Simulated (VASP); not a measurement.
# K2TiF6 (P-3m1) in VASP: a series of runs, part 2 of 2

VASP 6.6.1. The steps go on from the part before.

### Step 3. Single point, LDA (12.75 Å³/atom)

This run uses another cell than the first one, of 12.75 Å³/atom.

The input, INCAR:

```
PREC = Accurate
ENCUT = 1350
EDIFF = 1E-6
ISMEAR = 0
SIGMA = 0.02
LREAL = F
LASPH = T
NELM = 120
ALGO = Normal
ISIF = 2
LWAVE = F
LCHARG = F
GGA = CA
NBANDS = 46
GGA_COMPAT = F
```

The input, KPOINTS:

```
Automatic mesh
0
Gamma
  6 6 6
```

The input, POSCAR:

```
K2TiF6
1.0
    5.4907892720      0.0000000000      0.0000000000
   -2.7453946360      4.7551629963      0.0000000000
    0.0000000000      0.0000000000      4.3932551984
K Ti F
2 1 6
Direct
    0.3333333333      0.6666666667      0.7078283170
    0.6666666667      0.3333333333      0.2921716830
    0.0000000000      0.0000000000      0.0000000000
    0.1620193526      0.8379806474      0.2336963775
    0.1620193526      0.3240387052      0.2336963775
    0.6759612948      0.8379806474      0.2336963775
    0.8379806474      0.1620193526      0.7663036225
    0.3240387052      0.1620193526      0.7663036225
    0.8379806474      0.6759612948      0.7663036225
```

Potentials or basis: VASP PAW LDA potentials, release 64 (K_sv, Ti_sv, F_h).

Launch:

```console
> cat potpaw_LDA.64/K_sv/POTCAR potpaw_LDA.64/Ti_sv/POTCAR potpaw_LDA.64/F_h/POTCAR > POTCAR
> mpirun -np 1 vasp_std > vasp.out
```

OUTCAR:

```text
PREC = Accurate
   ENCUT = 1350
   EDIFF = 1E-6
   ISMEAR = 0
   LREAL = F
   LASPH = T
   NELM = 120
   ISIF = 2
   GGA = CA

 ion  position               nearest neighbor table
   1  0.333  0.667  0.708-   4 2.64   5 2.64   6 2.64   2 3.66   2 3.66   2 3.66
   2  0.667  0.333  0.292-   7 2.64   9 2.64   8 2.64   1 3.66   1 3.66   1 3.66
   3  0.000  0.000  0.000-   5 1.85   9 1.85   7 1.85   4 1.85   8 1.85   6 1.85
   4  0.162  0.838  0.234-   3 1.85   1 2.64
   5  0.162  0.324  0.234-   3 1.85   1 2.64
   6  0.676  0.838  0.234-   3 1.85   1 2.64
   7  0.838  0.162  0.766-   3 1.85   2 2.64
   8  0.324  0.162  0.766-   3 1.85   2 2.64
   9  0.838  0.676  0.766-   3 1.85   2 2.64

  LATTYP: Found a hexagonal cell.
 ALAT       =     5.4907892720
 C/A-ratio  =     0.8001136049

  Lattice vectors:

 A1 = (   5.4907892720,   0.0000000000,   0.0000000000)
 A2 = (  -2.7453946360,   4.7551629963,   0.0000000000)
 A3 = (   0.0000000000,   0.0000000000,   4.3932551984)

Analysis of symmetry for initial positions (statically):
[... 191 lines left out ...]
 cond. band min:       3.6374728176   @ k =   0.0000   0.0000   0.0000
 fundamental gap:      5.0321469613
 Fermi energy:        -1.2547024242

 k-point     1 :       0.0000    0.0000    0.0000
  band No.  band energies     occupation
      1     -55.7366      2.00000
      2     -32.5583      2.00000
      3     -32.5583      2.00000
      4     -32.5000      2.00000
      5     -26.0692      2.00000
      6     -25.9496      2.00000
[... 1165 lines left out ...]
     45      10.4407      0.00000
     46      10.6014      0.00000

 [... further k-points ...]
[... 5 lines left out ...]
  --------------------------------------------------------------------------------------
  -------------------------------------------------------------------------------------
  Total        1.3401795      1.3401795      1.2431576      0.0000000      0.0000000      0.0000000
  in kB       18.7191846     18.7191846     17.3640144      0.0000000      0.0000000      0.0000000
  external PRESSURE =      18.2674612 kB  Pullay stress =       0.0000000 kB

 VOLUME and BASIS-vectors are now :
 -----------------------------------------------------------------------------
  energy-cutoff  :     1350.00
  volume of cell :      114.71
      direct lattice vectors                 reciprocal lattice vectors
     5.490789272  0.000000000  0.000000000     0.182123179  0.105148867  0.000000000
    -2.745394636  4.755162996  0.000000000     0.000000000  0.210297733  0.000000000
     0.000000000  0.000000000  4.393255198     0.000000000  0.000000000  0.227621651

 POSITION                                       TOTAL-FORCE (eV/Angst)
 -----------------------------------------------------------------------------------
     -0.00000      3.17011      3.10967        -0.000000      0.000000      0.006855
      2.74539      1.58505      1.28358        -0.000000      0.000000     -0.006855
      0.00000      0.00000      0.00000        -0.000000      0.000000      0.000000
     -1.41097      3.98473      1.02669         0.078907     -0.045557      0.063286
     -0.00000      1.54086      1.02669        -0.000000      0.091114      0.063286
      1.41097      3.98473      1.02669        -0.078907     -0.045557      0.063286
      4.15637      0.77043      3.36657        -0.078907      0.045557     -0.063286
      1.33442      0.77043      3.36657         0.078907      0.045557     -0.063286
      2.74539      3.21431      3.36657        -0.000000     -0.091114     -0.063286
 -----------------------------------------------------------------------------------
    total drift:                               -0.000000      0.000000     -0.000000

  FREE ENERGIE OF THE ION-ELECTRON SYSTEM (eV)
  ---------------------------------------------------
  free  energy   TOTEN  =       -54.6822735376 eV

  energy  without entropy=      -54.6822735376  energy(sigma->0) =      -54.68227354
```

OSZICAR:

```text
N       E                     dE             d eps       ncg     rms          rms(c)
DAV:   1     0.145928122696E+04    0.14593E+04   -0.63691E+04  3128   0.337E+03
DAV:   2     0.288597037629E+03   -0.11707E+04   -0.11133E+04  3134   0.733E+02
DAV:   3    -0.342796700324E+02   -0.32288E+03   -0.30934E+03  4348   0.294E+02
DAV:   4    -0.626841510290E+02   -0.28404E+02   -0.28259E+02  4088   0.831E+01
DAV:   5    -0.637837369484E+02   -0.10996E+01   -0.10979E+01  5064   0.175E+01    0.250E+01
DAV:   6    -0.544375327093E+02    0.93462E+01   -0.29311E+01  4272   0.604E+01    0.906E+00
DAV:   7    -0.547732763080E+02   -0.33574E+00   -0.60048E+00  4138   0.132E+01    0.742E+00
DAV:   8    -0.546985671729E+02    0.74709E-01   -0.61511E-01  4304   0.697E+00    0.132E+00
DAV:   9    -0.546890846108E+02    0.94826E-02   -0.11153E-01  4290   0.287E+00    0.824E-01
DAV:  10    -0.546853665068E+02    0.37181E-02   -0.79905E-02  4296   0.151E+00    0.548E-01
DAV:  11    -0.546824902354E+02    0.28763E-02   -0.12969E-02  4484   0.111E+00    0.168E-01
DAV:  12    -0.546823141530E+02    0.17608E-03   -0.29266E-03  4284   0.465E-01    0.740E-02
DAV:  13    -0.546822795251E+02    0.34628E-04   -0.65407E-04  4024   0.154E-01    0.335E-02
DAV:  14    -0.546822740766E+02    0.54485E-05   -0.49712E-05  4688   0.517E-02    0.850E-03
DAV:  15    -0.546822758689E+02   -0.17924E-05   -0.13828E-05  4352   0.362E-02    0.137E-02
DAV:  16    -0.546822735178E+02    0.23511E-05   -0.47631E-06  3504   0.268E-02    0.173E-03
DAV:  17    -0.546822735376E+02   -0.19741E-07   -0.53164E-07  2290   0.586E-03
   1 F= -.54682274E+02 E0= -.54682274E+02  d E =-.198643E-24
```

Run time: 18 min. Hardware: 1 thread of Intel Xeon Platinum 8488C (Sapphire Rapids), shared host; peak memory 0.86 GiB.

What came out:

```yaml
Free_energy: -54.6823 eV
Pressure: 1.8 GPa
Largest_force: 0.111 eV/Å
Band_gap_on_the_k_mesh: 5.03 eV
```

Forces on the atoms (eV/Å):
```
K    0.000  0.000  0.007
K    0.000  0.000 -0.007
Ti   0.000  0.000  0.000
F    0.079 -0.046  0.063
F    0.000  0.091  0.063
F   -0.079 -0.046  0.063
F   -0.079  0.046 -0.063
F    0.079  0.046 -0.063
F    0.000 -0.091 -0.063
```

### Step 4. Single point, LDA (11.96 Å³/atom)

This run uses another cell than the first one, of 11.96 Å³/atom.

The input, INCAR:

```
SYSTEM = K2TiF6
  PREC = Accurate
  ENCUT = 1350
  EDIFF = 1E-6
  ISMEAR = 0
  SIGMA = 0.02
  LREAL = .FALSE.
  LASPH = .TRUE.
  NELM = 120
  ALGO = Normal
  ISIF = 2
  LWAVE = .FALSE.
  LCHARG = .FALSE.
  GGA = CA
  NBANDS = 46
  GGA_COMPAT = .FALSE.
```

The input, KPOINTS:

```
regular mesh
0
G
  6 6 6
  0 0 0
```

The input, POSCAR:

```
K2TiF6
1.0
    5.3874366741      0.0000000000      0.0000000000
   -2.6937183370      4.6656570211      0.0000000000
    0.0000000000      0.0000000000      4.2811582932
K Ti F
2 1 6
Direct
    0.3333333333      0.6666666667      0.7154311265
    0.6666666667      0.3333333333      0.2845688735
    0.0000000000      0.0000000000      0.0000000000
    0.1646333045      0.8353666955      0.2382133219
    0.1646333045      0.3292666090      0.2382133219
    0.6707333910      0.8353666955      0.2382133219
    0.8353666955      0.1646333045      0.7617866781
    0.3292666090      0.1646333045      0.7617866781
    0.8353666955      0.6707333910      0.7617866781
```

Launch:

```console
> cat potpaw_LDA.64/K_sv/POTCAR potpaw_LDA.64/Ti_sv/POTCAR potpaw_LDA.64/F_h/POTCAR > POTCAR
> mpirun -np 1 vasp_std > vasp.out
```

Wall time 9.9 min (1 thread of Intel Xeon 6975P-C (Granite Rapids), shared host); peak memory 0.79 GiB.

It converged, with:

```yaml
Free_energy: -54.5153 eV
Pressure: 5.9 GPa
Largest_force: 0.112 eV/Å
Band_gap_on_the_k_mesh: 5.04 eV
```

Forces in eV/Å, atoms in the order of the input:
```
K    0.000  0.000  0.009
K    0.000  0.000 -0.009
Ti   0.000  0.000  0.000
F    0.079 -0.046  0.064
F    0.000  0.092  0.064
F   -0.079 -0.046  0.064
F   -0.079  0.046 -0.064
F    0.079  0.046 -0.064
F    0.000 -0.092 -0.064
```

Stress tensor (GPa, compression positive):
```
6.00 0.00 0.00
0.00 6.00 0.00
0.00 0.00 5.85
```

Levels at points of the mesh, in eV from the valence-band top:
| k point | band 32 | band 33 | band 34 | band 35 | band 36 | band 37 | band 38 | band 39 | band 40 | band 41 |
| --- | --- | --- | --- | --- | --- | --- | --- | --- | --- | --- |
| (0.00, 0.00, 0.00) | -0.26 | -0.23 | -0.23 | -0.11 | 0.00 | 5.04 | 5.10 | 5.10 | 8.29 | 8.29 |
| (0.50, 0.00, 0.00) | -0.54 | -0.44 | -0.43 | -0.16 | -0.15 | 5.08 | 5.21 | 5.32 | 7.95 | 8.31 |
| (0.00, 0.00, 0.50) | -0.34 | -0.34 | -0.32 | -0.11 | -0.11 | 5.11 | 5.11 | 5.14 | 8.23 | 8.23 |
| (0.50, 0.00, 0.50) | -0.49 | -0.48 | -0.44 | -0.21 | -0.10 | 5.08 | 5.23 | 5.30 | 7.94 | 8.24 |

Caveat: the cell stands under pressure.

### Step 5. Overview

| cell | gap on the mesh (eV) | pressure (GPa) | largest force (eV/Å) |
| --- | --- | --- | --- |
| a = 5.440, b = 5.440, c = 4.337 Å, angles 90.0, 90.0, 120.0°, 9 atoms, atomic positions A | 5.03 | 3.7 | 0.11 |
| a = 5.491, b = 5.491, c = 4.393 Å, angles 90.0, 90.0, 120.0°, 9 atoms, atomic positions B | 5.03 | 1.8 | 0.11 |
| a = 5.387, b = 5.387, c = 4.281 Å, angles 90.0, 90.0, 120.0°, 9 atoms, atomic positions C | 5.04 | 5.9 | 0.11 |

Alike in all rows: task single point; level LDA; potentials or basis VASP PAW LDA potentials, release 64 (K_sv, Ti_sv, F_h); no spin polarisation; k mesh 6 × 6 × 6; cutoff (eV) 1350; smearing gaussian 0.02 eV.

Caveats: the cell stands under pressure (at least some runs).

Total energies depend on the potentials used, so only differences within one code and one set of settings carry meaning.
